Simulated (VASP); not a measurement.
# KCaYZn2P2S2 (an interface model) in VASP: a series of runs

Runs on KCaYZn2P2S2 (an interface model). Level: LDA. Tasks: single point.

All numbers are computed with VASP 6.6.1; they aren't measurements. Logs are shortened: lines on timing, memory, paths and dates and some standing lists are left out, and cuts for length are marked.

## 1. The cell of the first run

The cell holds layers of an interface, 9 atoms: a = 7.798 Å, b = 4.088 Å, c = 7.413 Å, α = 90.41°, β = 90.38°, γ = 89.79°.

## 2. Single point, LDA

Input file INCAR:

```
  ALGO = Normal
  EDIFF = 1E-6
  ENCUT = 400
  GGA = CA
  GGA_COMPAT = False
  ISIF = 2
  ISMEAR = -1
  LASPH = True
  LCHARG = False
  LREAL = False
  LWAVE = False
  NBANDS = 48
  NELM = 120
  PREC = Accurate
  SIGMA = 0.1
```

Input file KPOINTS:

```
k-points
0
Gamma
  2 4 2
```

Input file POSCAR:

```
KCaYZn2P2S2
1.0
    7.7980190000      0.0143270000     -0.0258250000
    0.0074580000      4.0876060000     -0.0145190000
   -0.0244270000     -0.0263830000      7.4128310000
Zn P Ca Y K S
2 2 1 1 1 2
Direct
    0.1054882892      0.3283342032      0.0857821147
    0.8569527331      0.8318854961      0.2054242097
    0.7950184084      0.3104636411      0.1151222754
    0.2549309113      0.8334113485      0.1835130047
    0.5093799527      0.2873253673      0.3728833713
    0.3234544971      0.8972334930      0.7117894831
    0.8229639578      0.9861650717      0.7599540816
    0.1253546434      0.4585293132      0.6505752891
    0.5470736241      0.4575855930      0.6826948924
```

Potentials or basis: VASP PAW LDA potentials, release 64 (Zn, P, Ca_sv, Y_sv, K_sv, S).

Launch:

```
cat potpaw_LDA.64/Zn/POTCAR potpaw_LDA.64/P/POTCAR potpaw_LDA.64/Ca_sv/POTCAR potpaw_LDA.64/Y_sv/POTCAR potpaw_LDA.64/K_sv/POTCAR potpaw_LDA.64/S/POTCAR > POTCAR
mpirun -np 1 vasp_std > vasp.out
```

OUTCAR:

```text
EDIFF = 1E-6
   ENCUT = 400
   GGA = CA
   ISIF = 2
   ISMEAR = -1
   LASPH = True
   LREAL = False
   NELM = 120
   PREC = Accurate

 ion  position               nearest neighbor table
   1  0.105  0.328  0.086-   3 2.43   4 2.44   4 2.48   2 2.96   2 2.96   6 3.69
   2  0.857  0.832  0.205-   3 2.13   3 2.28   1 2.96   1 2.96   7 3.37
   3  0.795  0.310  0.115-   2 2.13   2 2.28   1 2.43   5 2.95   7 2.95
   4  0.255  0.833  0.184-   1 2.44   1 2.48   5 3.05   6 3.55
   5  0.509  0.287  0.373-   9 2.41   3 2.95   4 3.05   6 3.33
   6  0.323  0.897  0.712-   8 2.41   9 2.51   8 2.80   9 2.89   5 3.33   4 3.55   1 3.69   7 3.93
                             7 3.94
   7  0.823  0.986  0.760-   9 2.94   3 2.95   9 3.10   8 3.17   8 3.29   2 3.37   6 3.93   6 3.94

   8  0.125  0.459  0.651-   6 2.41   6 2.80   7 3.17   7 3.29
   9  0.547  0.458  0.683-   5 2.41   6 2.51   6 2.89   7 2.94   7 3.10

  LATTYP: Found a triclinic cell.
 ALAT       =     8.7911643331
 B/A-ratio  =     1.2198217076
 C/A-ratio  =     0.4649712409
 COS(alpha) =     0.0022483855
 COS(beta)  =     0.4617127081
 COS(gamma) =     0.6420287678

  Lattice vectors:

 A1 = (   7.7905610000,  -4.0732790000,  -0.0113060000)
 A2 = (   7.7735920000,  -0.0120560000,   7.3870060000)
 A3 = (  -0.0074580000,  -4.0876060000,   0.0145190000)

Analysis of symmetry for initial positions (statically):
=====================================================================
 Subroutine PRICEL returns:
 Original cell was already a primitive cell.

 Routine SETGRP: Setting up the symmetry group for a
 triclinic supercell.

 Subroutine GETGRP returns: Found  1 space group operations
 (whereof  1 operations were pure point group operations)
 out of a pool of  2 trial point group operations.

The static configuration has the point symmetry C_1 .

Analysis of symmetry for dynamics (positions and initial velocities):
=====================================================================
 Subroutine PRICEL returns:
 Original cell was already a primitive cell.

 Routine SETGRP: Setting up the symmetry group for a
 triclinic supercell.

 Subroutine GETGRP returns: Found  1 space group operations
 (whereof  1 operations were pure point group operations)
 out of a pool of  2 trial point group operations.

The dynamic configuration has the point symmetry C_1 .

 Subroutine INISYM returns: Found  1 space group operations
 (whereof  1 operations are pure point group operations),
 and found     1 'primitive' translations

----------------------------------------------------------------------------------------

                                     Primitive cell

  volume of cell :     236.2793

  direct lattice vectors                    reciprocal lattice vectors
     7.798019000  0.014327000 -0.025825000     0.128239521 -0.000232480  0.000421752
     0.007458000  4.087606000 -0.014519000    -0.000446600  0.244645876  0.000869247
    -0.024427000 -0.026383000  7.412831000     0.000445889  0.000478361  0.134904399

  length of vectors
     7.798074924  4.087638589  7.412918196     0.128240425  0.244647828  0.134905984

  position of ions in fractional coordinates (direct lattice)
     0.105488289  0.328334203  0.085782115
     0.856952733  0.831885496  0.205424210
     0.795018408  0.310463641  0.115122275
     0.254930911  0.833411349  0.183513005
     0.509379953  0.287325367  0.372883371
     0.323454497  0.897233493  0.711789483
     0.822963958  0.986165072  0.759954082
     0.125354643  0.458529313  0.650575289
     0.547073624  0.457585593  0.682694892

  ion indices of the primitive-cell ions
   primitive index   ion index
                 1           1
                 2           2
                 3           3
                 4           4
                 5           5
                 6           6
                 7           7
                 8           8
                 9           9

----------------------------------------------------------------------------------------

 KPOINTS: k-points

Automatic generation of k-mesh.
 Grid dimensions read from file:
 generate k-points for:    2    4    2

 Generating k-lattice:

  Cartesian coordinates                     Fractional coordinates (reciprocal lattice)
     0.064119761 -0.000116240  0.000210876     0.500000000 -0.000000000  0.000000000
    -0.000111650  0.061161469  0.000217312    -0.000000000  0.250000000  0.000000000
     0.000222945  0.000239181  0.067452200     0.000000000 -0.000000000  0.500000000

  Length of vectors
     0.064120213  0.061161957  0.067452992

  Shift w.r.t. Gamma in fractional coordinates (k-lattice)
     0.000000000  0.000000000  0.000000000

 Subroutine IBZKPT returns following result:
 ===========================================

 Found     12 irreducible k-points:

 Following reciprocal coordinates:
            Coordinates               Weight
  0.000000  0.000000  0.000000      1.000000
  0.500000 -0.000000 -0.000000      1.000000
 -0.000000  0.250000 -0.000000      2.000000
  0.500000  0.250000 -0.000000      2.000000
 -0.000000  0.500000 -0.000000      1.000000
  0.500000  0.500000 -0.000000      1.000000
  0.000000  0.000000  0.500000      1.000000
  0.500000  0.000000  0.500000      1.000000
  0.000000  0.250000  0.500000      2.000000
  0.500000  0.250000  0.500000      2.000000
 -0.000000  0.500000  0.500000      1.000000
  0.500000  0.500000  0.500000      1.000000
   k-points           NKPTS =     12   k-points in BZ     NKDIM =     12   number of bands    NBANDS=     48
   number of dos      NEDOS =    301   number of ions     NIONS =      9
   total plane-waves  NPLWV =  72576
   dimension x,y,z NGX =    54 NGY =   28 NGZ =   48
   dimension x,y,z NGXF=   108 NGYF=   56 NGZF=   96
   ions per type =               2   2   1   1   1   2
   NGX,Y,Z   is equivalent  to a cutoff of  11.51, 11.39, 10.76 a.u.
   NGXF,Y,Z  is equivalent  to a cutoff of  23.02, 22.78, 21.53 a.u.
 SYSTEM =  unknown system
   PREC   = accura    normal or accurate (medium, high low for compatibility)
   ISTART =      0    job   : 0-new  1-cont  2-samecut
   ICHARG =      2    charge: 1-file 2-atom 10-const
   ISPIN  =      1    spin polarized calculation?
   LNONCOLLINEAR =      F non collinear calculations
   LSORBIT =      F    spin-orbit coupling
   LASPH  =      T    aspherical Exc in radial PAW
   ENCUT  =  400.0 eV  29.40 Ry    5.42 a.u.  12.72  6.67 12.09*2*pi/ulx,y,z
   NELM   =    120;   NELMIN=  2; NELMDL= -5     # of ELM steps
   EDIFF  = 0.1E-05   stopping-criterion for ELM
   LREAL  =      F    real-space projection
   EDIFFG = 0.1E-04   stopping-criterion for IOM
   NSW    =      0    number of steps for IOM
   IBRION =     -1    ionic relax: 0-MD 1-quasi-New 2-CG
   NFREE  =      0    steps in history (QN), initial steepest desc. (CG)
   ISIF   =      2    stress and relaxation
   ISYM   =      2    0-nonsym 1-usesym 2-fastsym
   POTIM  = 0.5000    time-step for ionic-motion
   TEBEG  =    0.0;   TEEND  =   0.0 temperature during run
   PSTRESS=    0.0 pullay stress
   NELECT =      76.0000    total number of electrons
   NUPDOWN=      -1.0000    fix difference up-down
   EMIN   =  10.00;   EMAX   =-10.00  energy-range for DOS
   EFERMI =   0.00;   METHOD = LEGACY
   ISMEAR =    -1;   SIGMA  =   0.10  broadening in eV -4-tet -1-fermi 0-gaus
   EFERMI_NEDOS =   21; number of points for ismear=-14 and -15
   IALGO  =     38    algorithm
   IMIX   =      4    mixing-type and parameters
     AMIX     =   0.40;   BMIX     =  1.00
     AMIX_MAG =   1.60;   BMIX_MAG =  1.00
  volume/ion in A,a.u.               =      26.25       177.17
  Fermi-wavevector in a.u.,A,eV,Ry     =   1.121685  2.119677 17.118530  1.258176
  Thomas-Fermi vector in A             =   2.258340
   LORBIT       =      0    0 simple, 1 ext, 2 COOP (PROOUT), +10 PAW based schemes
   GGA     = CA    functional components
   LHFCALC =     F    Hartree Fock is set to
   AEXX    =    0.0000 exact exchange contribution
   IVDW    =     0    specifies the selected vdW correction
   LEPSILON=     F    determine dielectric tensor
   LRPA    =     F    only Hartree local field effects (RPA)
 non-spin polarized calculation
  energy-cutoff  :      400.00
  volume of cell :      236.28
 maximum number of plane-waves:      4322
 NGX is ok and might be reduce to    54
   NGX = 25   NGY = 13   NGZ = 25

 number of electron      75.9999966 magnetization

 Free energy of the ion-electron system (eV)
  ---------------------------------------------------
  ext. energy  EPLUGINS =         0.00000000
  ---------------------------------------------------
  free energy    TOTEN  =       -41.55446932 eV

  energy without entropy =      -41.53827290  energy(sigma->0) =      -41.54637111

 E-fermi :   2.2988     XC(G=0):  -9.0182

 val. band max:        1.9400252316   @ k =   0.0000   0.0000   0.0000
 cond. band min:       2.5038163211   @ k =   0.0000   0.0000   0.0000
 fundamental gap:      0.5637910895
 Fermi energy:         2.2988306382

 k-point     1 :       0.0000    0.0000    0.0000
  band No.  band energies     occupation
      1     -40.4429      2.00000
      2     -38.4792      2.00000
      3     -27.5654      2.00000
      4     -20.7233      2.00000
      5     -20.6517      2.00000
      6     -20.5553      2.00000
[... 40 lines left out ...]
     47       5.4023      0.00000
     48       5.7924      0.00000

 k-point     2 :       0.5000   -0.0000   -0.0000
  band No.  band energies     occupation
      1     -40.4429      2.00000
      2     -38.4792      2.00000
      3     -27.5654      2.00000
      4     -20.7228      2.00000
      5     -20.6515      2.00000
      6     -20.5553      2.00000
[... 502 lines left out ...]
 k-point    12 :       0.5000    0.5000    0.5000
  band No.  band energies     occupation
      1     -40.4372      2.00000
      2     -38.4764      2.00000
      3     -27.5548      2.00000
      4     -20.7430      2.00000
      5     -20.6803      2.00000
      6     -20.6252      2.00000
[... 40 lines left out ...]
     47       5.4797      0.00000
     48       6.0383      0.00000

------------------------ aborting loop because EDIFF is reached ----------------------------------------

  FORCE on cell =-STRESS in cart. coord.  units (eV):
  Direction    XX          YY          ZZ          XY          YZ          ZX
  --------------------------------------------------------------------------------------
  -------------------------------------------------------------------------------------
  Total       -1.0032391     -3.4229431     -1.2856043      0.2120266      1.1144338     -0.3297374
  in kB       -6.8028249    -23.2105010     -8.7175039      1.4377230      7.5568203     -2.2359033
  external PRESSURE =     -12.9102766 kB  Pullay stress =       0.0000000 kB

 VOLUME and BASIS-vectors are now :
 -----------------------------------------------------------------------------
  energy-cutoff  :      400.00
  volume of cell :      236.28
      direct lattice vectors                 reciprocal lattice vectors
     7.798019000  0.014327000 -0.025825000     0.128239521 -0.000232480  0.000421752
     0.007458000  4.087606000 -0.014519000    -0.000446600  0.244645876  0.000869247
    -0.024427000 -0.026383000  7.412831000     0.000445889  0.000478361  0.134904399

 POSITION                                       TOTAL-FORCE (eV/Angst)
 -----------------------------------------------------------------------------------
      0.82295      1.34135      0.62840         0.713826      0.232032      0.806884
      6.68372      3.40728      1.48857         1.012634     -1.401083      0.469771
      6.19907      1.27741      0.82834        -0.414393      1.493775      0.148880
      1.98969      3.40547      1.34167        -0.256189      0.052684     -0.572523
      3.96519      1.17193      2.74679        -0.675216      0.071376     -3.213711
      2.51161      3.65339      5.25500        -0.792332      1.398454      1.582660
      6.40628      4.02280      5.59784         0.430777     -0.421445     -0.412644
      0.96505      1.85892      4.81271        -1.051860     -1.368028      0.159764
      4.25283      1.86026      5.03993         1.032755     -0.057766      1.030920
 -----------------------------------------------------------------------------------
    total drift:                               -0.000709      0.000129      0.000740

  FREE ENERGIE OF THE ION-ELECTRON SYSTEM (eV)
  ---------------------------------------------------
  free  energy   TOTEN  =       -41.5544693182 eV

  energy  without entropy=      -41.5382728962  energy(sigma->0) =      -41.54637111
```

Wall time 3.8 min (1 thread of Intel Xeon (Emerald Rapids), shared host); peak memory 0.29 GiB.

Results:

* Free energy: -41.5545 eV
* Pressure: -1.3 GPa
* Largest force: 3.285 eV/Å
* Band gap on the k mesh: 0.56 eV

Forces in eV/Å, atoms in the order of the input:
```
Zn   0.714  0.232  0.807
Zn   1.013 -1.401  0.470
P   -0.414  1.494  0.149
P   -0.256  0.053 -0.573
Ca  -0.675  0.071 -3.214
Y   -0.792  1.398  1.583
K    0.431 -0.421 -0.413
S   -1.052 -1.368  0.160
S    1.033 -0.058  1.031
```

Caveat: the k points lie up to 0.42 Å⁻¹ apart.

## 3. Single point, LDA

Input file INCAR:

```
SYSTEM = KCaYZn2P2S2
PREC = Accurate
ENCUT = 400
EDIFF = 1E-6
ISMEAR = -1
SIGMA = 0.1
LREAL = .FALSE.
LASPH = .TRUE.
NELM = 120
ALGO = Normal
ISIF = 2
LWAVE = .FALSE.
LCHARG = .FALSE.
GGA = CA
NBANDS = 48
GGA_COMPAT = .FALSE.
```

Input file KPOINTS:

```
regular mesh
0
G
  2 4 2
  0 0 0
```

Input file POSCAR:

```
KCaYZn2P2S2
1.0
    7.7980190000      0.0143270000     -0.0258250000
    0.0074580000      4.0876060000     -0.0145190000
   -0.0244270000     -0.0263830000      7.4128310000
Zn P Ca Y K S
2 2 1 1 1 2
Direct
    0.1225642768      0.3651470744      0.0968938578
    0.8715660638      0.8287345012      0.1874330590
    0.8026451038      0.3606627592      0.1493671949
    0.2761212980      0.8534546523      0.1406719161
    0.5185658020      0.2735127408      0.2995797548
    0.3185683881      0.8711298375      0.7348929124
    0.8305697479      0.9987841043      0.7908300904
    0.1285231001      0.3750477682      0.6309691166
    0.5686428996      0.4654069417      0.6753649781
```

Potentials or basis: VASP PAW LDA potentials, release 64 (Zn, P, Ca_sv, Y_sv, K_sv, S).

Launch:

```
cat potpaw_LDA.64/Zn/POTCAR potpaw_LDA.64/P/POTCAR potpaw_LDA.64/Ca_sv/POTCAR potpaw_LDA.64/Y_sv/POTCAR potpaw_LDA.64/K_sv/POTCAR potpaw_LDA.64/S/POTCAR > POTCAR
mpirun -np 1 vasp_std > vasp.out
```

It took 4 min on 1 thread of Intel Xeon (Emerald Rapids), shared host; peak memory 0.29 GiB.

It converged, with:

| Quantity | Value |
| --- | --- |
| Free energy | -42.1659 eV |
| Pressure | -1.9 GPa |
| Largest force | 3.463 eV/Å |
| Band gap on the k mesh | 1.09 eV |

Forces in eV/Å, atoms in the order of the input:
```
Zn   0.217 -0.164  0.262
Zn   1.530  2.893  1.133
P    0.685 -2.680 -1.158
P   -0.317 -0.021 -0.751
Ca  -1.737  0.424  1.081
Y   -0.063  0.115  0.419
K    0.025 -0.387 -0.804
S   -0.042  0.174  0.573
S   -0.299 -0.353 -0.757
```

Stress tensor (GPa, compression positive):
```
-0.03  1.13 -0.87
 1.13 -2.69  0.67
-0.87  0.67 -2.93
```

Levels at points of the mesh, in eV from the valence-band top:
```csv
k point,band 35,band 36,band 37,band 38,band 39,band 40,band 41,band 42
"(0.00, 0.00, 0.00)",-0.55,-0.42,-0.31,0.00,1.09,1.72,2.34,2.84
"(0.50, 0.00, 0.00)",-0.76,-0.50,-0.43,-0.40,1.14,2.20,2.64,3.00
"(0.00, 0.50, 0.00)",-1.10,-0.55,-0.49,-0.27,1.85,2.30,2.62,3.00
"(0.50, 0.50, 0.00)",-1.09,-0.60,-0.45,-0.22,1.60,1.94,2.47,2.53
"(0.00, 0.00, 0.50)",-0.68,-0.43,-0.20,-0.01,1.16,2.05,2.54,2.77
"(0.50, 0.00, 0.50)",-0.74,-0.51,-0.40,-0.30,1.19,2.38,2.68,3.04
"(0.00, 0.50, 0.50)",-0.84,-0.66,-0.58,-0.39,1.80,2.33,2.65,2.86
"(0.50, 0.50, 0.50)",-0.91,-0.75,-0.52,-0.26,1.53,1.89,2.00,2.45
```

Caveat: the k points lie up to 0.42 Å⁻¹ apart.

(Part 1 of 2 ends here.)
